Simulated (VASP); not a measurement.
Wanted: the native input for a VASP 6.6.1 run.

| Item | Value |
| --- | --- |
| Task | single point |
| Functional | r2SCAN |
| Potentials or basis | VASP PAW PBE potentials, release 64 (Fe, S) |
| Cutoff | 660 eV |
| k mesh | 6 × 6 × 6 |
| Occupations | gaussian, width 0.01 eV |
| Spin | no spin polarisation |
| Dipole correction | no |
| Further INCAR settings | ALGO = Normal; EDIFF = 1e-06; NBANDS = 52 |

The system is FeS2.

```
Fe S
1.0
     5.40301    0.00000    0.00000
     0.00000    5.40301    0.00000
     0.00000    0.00000    5.40301
Fe S
4 8
Direct
  0.00000 0.50000 0.50000
  0.50000 0.50000 0.00000
  0.50000 0.00000 0.50000
  0.00000 0.00000 0.00000
  0.38499 0.11501 0.88499
  0.11501 0.88499 0.38499
  0.88499 0.38499 0.11501
  0.61501 0.61501 0.61501
  0.38499 0.38499 0.38499
  0.11501 0.61501 0.88499
  0.88499 0.11501 0.61501
  0.61501 0.88499 0.11501
```

These files were run (other wordings do the same):

POSCAR

```
FeS2
1.0
    5.4030117406      0.0000000000      0.0000000000
    0.0000000000      5.4030117406      0.0000000000
    0.0000000000      0.0000000000      5.4030117406
Fe S
4 8
Direct
    0.0000000000      0.5000000000      0.5000000000
    0.5000000000      0.5000000000      0.0000000000
    0.5000000000      0.0000000000      0.5000000000
    0.0000000000      0.0000000000      0.0000000000
    0.3849931412      0.1150068588      0.8849931412
    0.1150068588      0.8849931412      0.3849931412
    0.8849931412      0.3849931412      0.1150068588
    0.6150068588      0.6150068588      0.6150068588
    0.3849931412      0.3849931412      0.3849931412
    0.1150068588      0.6150068588      0.8849931412
    0.8849931412      0.1150068588      0.6150068588
    0.6150068588      0.8849931412      0.1150068588
```

INCAR.step1

```
  PREC = Accurate
  ENCUT = 660
  ISMEAR = 0
  SIGMA = 0.01
  LREAL = False
  LASPH = True
  NELM = 120
  NBANDS = 52
  GGA = PE
  ALGO = Normal
  EDIFF = 1E-5
  LWAVE = True
  LCHARG = False
  GGA_COMPAT = False
```

INCAR.step2

```
  PREC = Accurate
  ENCUT = 660
  EDIFF = 1E-6
  ISMEAR = 0
  SIGMA = 0.01
  LREAL = False
  LASPH = True
  NELM = 120
  ALGO = Normal
  ISIF = 2
  LWAVE = False
  LCHARG = False
  METAGGA = R2SCAN
  LMIXTAU = True
  NBANDS = 52
  ISTART = 1
  GGA_COMPAT = False
```

KPOINTS

```
regular mesh
0
Gamma
  6 6 6
```

Potentials or basis: VASP PAW PBE potentials, release 64 (Fe, S).

Command:

```sh
$ cat potpaw_PBE.64/Fe/POTCAR potpaw_PBE.64/S/POTCAR > POTCAR
$ cp INCAR.step1 INCAR
$ mpirun -np 1 vasp_std > vasp.out
$ cp INCAR.step2 INCAR
$ mpirun -np 1 vasp_std > vasp.out
```

It gave:

```yaml
Pressure: 0.0 GPa
Largest_force: 0.085 eV/Å
Band_gap_on_the_k_mesh: 0.95 eV (least direct gap 1.01 eV)
```

Caveat: the PAW data sets were made with another functional, which shifts forces and pressure a little.

Wall time 32 min on 1 thread of Oxide Virtual Turin-like Processor (shared host), peak memory 0.45 GiB.
